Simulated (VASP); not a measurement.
Here is a VASP 6.6.1 calculation.

File INCAR:

```
  PREC = Accurate
  ENCUT = 520
  EDIFF = 1E-6
  ISMEAR = 1
  SIGMA = 0.1
  LREAL = F
  LASPH = T
  NELM = 150
  ALGO = Fast
  ISIF = 2
  LWAVE = F
  LCHARG = F
  ISPIN = 2
  MAGMOM = 3.5 3.5 3.5 3.5 0 0
  LORBIT = 11
  LMAXMIX = 4
  GGA = PE
  NBANDS = 34
```

File KPOINTS:

```
Automatic mesh
0
Gamma
  6 6 4
```

File POSCAR:

```
Fe2As
1.0
    3.6270000000      0.0000000000      0.0000000000
    0.0000000000      3.6270000000      0.0000000000
    0.0000000000      0.0000000000      5.9730000000
Fe As
4 2
Direct
    0.0000000000      0.0000000000      0.0000000000
    0.5000000000      0.5000000000      0.0000000000
    0.0000000000      0.5000000000      0.3300000000
    0.5000000000      0.0000000000      0.6700000000
    0.0000000000      0.5000000000      0.7350000000
    0.5000000000      0.0000000000      0.2650000000
```

Potentials or basis: VASP PAW PBE potentials, release 64 (Fe, As).

Launch:

```sh
$ cat potpaw_PBE.64/Fe/POTCAR potpaw_PBE.64/As/POTCAR > POTCAR
$ mpirun -np 1 vasp_std > vasp.out
```

Task: What does it give for the site moments?

Result: Fe +1.05, +2.39 (each value once); As -0.06 μB.

Task: Estimate the net moment.

Result: 6.70 μB per cell.

Forces on the atoms (eV/Å):
```
Fe   0.000  0.000  0.000
Fe   0.000  0.000  0.000
Fe   0.000  0.000 -0.320
Fe   0.000  0.000  0.320
As   0.000  0.000  0.081
As   0.000  0.000 -0.081
```

Caveat: the cell stands under tension; only a ferromagnetic start was run, and an antiferromagnetic order may lie lower in energy.

The PBE single point behind this (6 atoms in its input) needed 2 min of wall time on one MPI rank of Intel Xeon Platinum 8488C (Sapphire Rapids). The host was shared, so the time is rough.
